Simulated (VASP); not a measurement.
Write the native input for VASP 6.6.1 that does the following.

```yaml
Task: single point
Functional: PBEsol
Potentials_or_basis: VASP PAW PBE potentials, release 64 (Ni, Al)
Cutoff: 520 eV
k_mesh: 1 × 1 × 1
Occupations: gaussian, width 0.1 eV
Spin: no spin polarisation
Dipole_correction: yes
Further_INCAR_settings: ALGO = Normal; EDIFF = 1e-06; NBANDS = 36
```

The structure of AlNi lies in POSCAR:

```
AlNi
1.0
    2.8621655562      0.0000000000      0.0000000000
    0.0000000000      2.8621655562      0.0000000000
    0.0000000000      0.0000000000     25.0175794467
Ni Al
4 4
Direct
    0.5000000000      0.5000000000      0.2997891949
    0.5000000000      0.5000000000      0.4141953692
    0.5000000000      0.5000000000      0.5286015436
    0.5000000000      0.5000000000      0.6430077179
    0.0000000000      0.0000000000      0.3569922821
    0.0000000000      0.0000000000      0.4713984564
    0.0000000000      0.0000000000      0.5858046308
    0.0000000000      0.0000000000      0.7002108051
```

These files were run (other wordings do the same):

INCAR

```
PREC     = Accurate       # precision mode
ENCUT    = 520            # plane-wave cutoff, eV
EDIFF    = 1E-6           # SCF threshold, eV
ISMEAR   = 0              # smearing method
SIGMA    = 0.1            # smearing width, eV
LREAL    = False          # projectors in reciprocal space
LASPH    = True           # aspherical terms in the spheres
NELM     = 60             # most SCF steps
ALGO     = Normal         # electronic algorithm
ISIF     = 2              # what is computed and relaxed
LWAVE    = False          # write WAVECAR
LCHARG   = False          # write CHGCAR
LDIPOL   = True         
IDIPOL   = 3            
DIPOL    = 0.5 0.5 0.500
GGA      = PS             # functional
NBANDS   = 36             # bands
```

KPOINTS

```
regular mesh
0
Gamma
  1 1 1
```

Potentials or basis: VASP PAW PBE potentials, release 64 (Ni, Al).

Run with:

```console
$ cat potpaw_PBE.64/Ni/POTCAR potpaw_PBE.64/Al/POTCAR > POTCAR
$ mpirun -np 1 vasp_gam > vasp.out
```

Results of the run:

```yaml
Largest_force: 3.843 eV/Å
```

Caveat: the k points lie up to 2.20 Å⁻¹ apart, too coarse for converged energies, forces and pressures; the PAW data sets were made with another functional, which shifts forces and pressure a little.

Wall time 100 s on 1 thread of Intel Xeon 8259CL, with other jobs on the host, peak memory 0.27 GiB.
